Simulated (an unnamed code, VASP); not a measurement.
## Two plane-wave programs on Pd

File INCAR:

```
SYSTEM = Pd
PREC = Accurate
ENCUT = 520
EDIFF = 1E-6
ISMEAR = -1
SIGMA = 0.1
LREAL = .False.
LASPH = .True.
NELM = 60
ALGO = Normal
ISIF = 2
LWAVE = .False.
LCHARG = .False.
NBANDS = 17
```

File KPOINTS:

```
regular mesh
0
Gamma
  15 15 8
  0 0 0
```

Contents of POSCAR:

```
Pd
1.0
    2.8032800759      0.0000000000      0.0000000000
   -1.4016400379      2.4277117596      0.0000000000
    0.0000000000      0.0000000000      4.6851305719
Pd
2
Direct
    0.3333333333      0.6666666667      0.2500000000
    0.6666666667      0.3333333333      0.7500000000
```

Input for the unnamed code:

```yaml
crystal:
  lattice:
    - [2.8032800759, 0.0, 0.0]
    - [-1.4016400379, 2.4277117596, 0.0]
    - [0.0, 0.0, 4.6851305719]
  atoms:
    - { symbol: Pd, position: [0.3333333333, 0.6666666667, 0.25] }
    - { symbol: Pd, position: [0.6666666667, 0.3333333333, 0.75] }
hamiltonian:
  xc: lda
  pseudopotentials:
    kind: paw
    paw:
      Pd: "pseudopotentials/Pd.paw"
basis:
  ecutwfc: 420
  fft_grid_basis: typed
kpoints:
  mp_grid: { grid: [15, 15, 8], shift: [0, 0, 0] }
magnetization:
  spin_polarized: false
scf:
  occupations: { method: fermi_dirac, width: 0.1 }
  lower_state_search: "off"
output:
  stress: true
  write_density: true
  write_potential: true
  elf: true
  volumetric_format: npy
```

Alike in both runs: task single point; functional LDA; k mesh 15 × 15 × 8; occupations fermi-dirac, width 0.1 eV; no spin polarisation.

```csv
,VASP,unnamed code
version,VASP 6.6.1,unnamed code
potentials or method,"VASP PAW LDA potentials, release 64 (Pd), cutoff 520 eV","plane waves (420 eV) with PAW, scalar-relativistic"
valence electrons in the cell,20,36
```

The unnamed code gave:

- pressure (GPa): -18.5
- traceless stress, the component that is largest in VASP (GPa): 0.02

Problem. Which values does VASP return?

Solution. Pressure (GPa): -18.3; traceless stress, the component that is largest in VASP (GPa): -0.05.

LDA's correlation is that of Perdew and Zunger in VASP and of Perdew and Wang (1992) in the unnamed code. VASP's potentials hold 20 valence electrons a cell and the unnamed code's 36, so a difference there can come from the potentials and not from the codes.

Cost of the runs:

- unnamed code: 1.8 s of wall time on 2 threads of an Intel Xeon 6975P-C (Granite Rapids), started by `dft run input.yaml --threads 2 --pin off --max-ram 5120MiB --backend cpu --events-out ev --progress --plain --runs-dir out`.

Each time is that of a single run on a host shared with other jobs, which can slow it. A time includes anything else that the run computed. The unnamed code was a development build. These times show the scale of the cost.
